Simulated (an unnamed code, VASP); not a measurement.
## One calculation of ZnSe, two programs

File INCAR:

```
SYSTEM = ZnSe
  PREC = Accurate
  ENCUT = 520
  EDIFF = 1E-7
  ISMEAR = 0
  SIGMA = 0.05
  LREAL = .FALSE.
  LASPH = .TRUE.
  NELM = 100
  ALGO = Normal
  ISIF = 2
  LWAVE = .FALSE.
  LCHARG = .FALSE.
  GGA = CA
  NBANDS = 26
```

The input KPOINTS:

```
Automatic mesh
0
G
  8 8 6
  0 0 0
```

The input POSCAR:

```
ZnSe
1.0
    4.0422000000      0.0000000000      0.0000000000
    0.0000000000      4.0422000000      0.0000000000
    0.0000000000      0.0000000000      5.8869000000
Zn Se
2 2
Direct
    0.0000000000      0.0000000000      0.0000000000
    0.5000000000      0.5000000000      0.0000000000
    0.0000000000      0.5000000000      0.2797006019
    0.5000000000      0.0000000000      0.7202993981
```

Input for the unnamed code:

```yaml
crystal:
  lattice:
    - [4.0422, 0.0, 0.0]
    - [0.0, 4.0422, 0.0]
    - [0.0, 0.0, 5.8869]
  atoms:
    - { symbol: Zn, position: [0.0, 0.0, 0.0] }
    - { symbol: Zn, position: [0.5, 0.5, 0.0] }
    - { symbol: Se, position: [0.0, 0.5, 0.2797006019] }
    - { symbol: Se, position: [0.5, 0.0, 0.7202993981] }
basis:
  ecutwfc: 520.0
kpoints:
  mp_grid: { grid: [8, 8, 6] }
hamiltonian:
  xc: lda
  pseudopotentials: { kind: paw, paw: { folder: soft_1 } }
scf:
  occupations: { method: gaussian, width: 0.05 }
output:
  forces: true
  stress: true
  eigenvalues: true
```

Alike in both runs: task single point; functional LDA; k mesh 8 × 8 × 6; occupations gaussian, width 0.05 eV; no spin polarisation.

|  | VASP | unnamed code |
| --- | --- | --- |
| version | VASP 6.6.1 | unnamed code |
| potentials or method | VASP PAW LDA potentials, release 64 (Zn, Se), cutoff 520 eV | scalar-relativistic, plane waves, PAW |
| valence electrons in the cell | 36 | 56 |

VASP gave:

```
gap on the k mesh at the Fermi level (eV)                     : 1.20
least direct gap on the mesh (eV)                             : 1.20
pressure (GPa)                                                : -7.3
traceless stress, the component that is largest in VASP (GPa) : -2.60
rms of the force components (eV/Å)                            : 0.647
```

Q: Estimate the unnamed code's values.

A: gap on the k mesh at the Fermi level (eV): 1.18; least direct gap on the mesh (eV): 1.18; pressure (GPa): -7.5; traceless stress, the component that is largest in VASP (GPa): -2.60; rms of the force components (eV/Å): 0.664.

LDA's correlation is that of Perdew and Zunger in VASP and of Perdew and Wang (1992) in the unnamed code. Atom by atom the forces differ by 0.017 eV/Å (rms over components). VASP's potentials hold 36 valence electrons a cell and the unnamed code's 56, so a difference there can come from the potentials and not from the codes.

Run times:

|  | unnamed code | VASP |
| --- | --- | --- |
| wall time | 31 s | not given |
| run on | 1 thread | 1 core |
| processor | Arm Neoverse N1 | Intel Xeon 6975P-C |
| launch command | `dft run input.yaml --threads 1 --pin off --max-ram 2048MiB --backend cpu --events-out ev --progress --plain --runs-dir out` | `mpirun -np 1 vasp_std > vasp.out` |

Each time is that of a single run on a shared host, so it is rough. A run may also have computed things that aren't shown. The unnamed code was a development build.
